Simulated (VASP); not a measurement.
Input of a VASP 6.6.1 run:

The input INCAR:

```
SYSTEM = CuB3
PREC = Accurate
ENCUT = 600
EDIFF = 1E-7
ISMEAR = 0
SIGMA = 0.1
LREAL = .False.
LASPH = .True.
NELM = 120
ALGO = Normal
ISIF = 3
LWAVE = .False.
LCHARG = .False.
GGA = PE
IBRION = 2
NSW = 90
EDIFFG = -0.04
GGA_COMPAT = .False.
NELMIN = 4
```

Contents of KPOINTS:

```
Automatic mesh
0
Gamma
  4 4 4
  0 0 0
```

The input POSCAR:

```
CuB3
1.0
    4.0564443751      0.0000000000      0.0000000000
    0.0000000000      4.0564443751      0.0000000000
    0.0000000000      0.0000000000      4.0564443751
Cu B
2 6
Direct
    0.0000000000      0.0000000000      0.0000000000
    0.5000000000      0.5000000000      0.5000000000
    0.0000000000      0.5000000000      0.2500000000
    0.0000000000      0.5000000000      0.7500000000
    0.2500000000      0.0000000000      0.5000000000
    0.7500000000      0.0000000000      0.5000000000
    0.5000000000      0.7500000000      0.0000000000
    0.5000000000      0.2500000000      0.0000000000
```

Potentials or basis: VASP PAW PBE potentials, release 64 (Cu, B).

Launch:

```console
$ cat potpaw_PBE.64/Cu/POTCAR potpaw_PBE.64/B/POTCAR > POTCAR
$ mpirun -np 1 vasp_std > vasp.out
```

Q: Predict the band gap on the k mesh.

A: Zero (bands 20 and 21 overlap by 4.78 eV).

Q: Estimate the space group after relaxing (to 0.1 Å).

A: Pm-3n (No. 223).

Q: Predict the relaxed cell.

A: a = 3.971 Å, b = 3.971 Å, c = 3.971 Å, α = 90.00°, β = 90.00°, γ = 90.00°.

Step by step:
| step | energy change (eV) | largest force (eV/Å) | pressure (GPa) | volume (Å³) |
| --- | --- | --- | --- | --- |
| 1 | 0.0000 | 0.0000 | -12.21 | 66.75 |
| 2 | -0.1292 | 0.0000 | 6.77 | 60.79 |
| 3 | -0.1668 | 0.0000 | 0.01 | 62.61 |

Caveat: the k points lie up to 0.40 Å⁻¹ apart in the final cell, too coarse for converged energies and pressures of a metal.

The PBE cell relaxation behind this (8 atoms in its input) took 50 s (wall time) on one MPI rank of Intel Xeon (Emerald Rapids). The host was shared, so the time is rough.
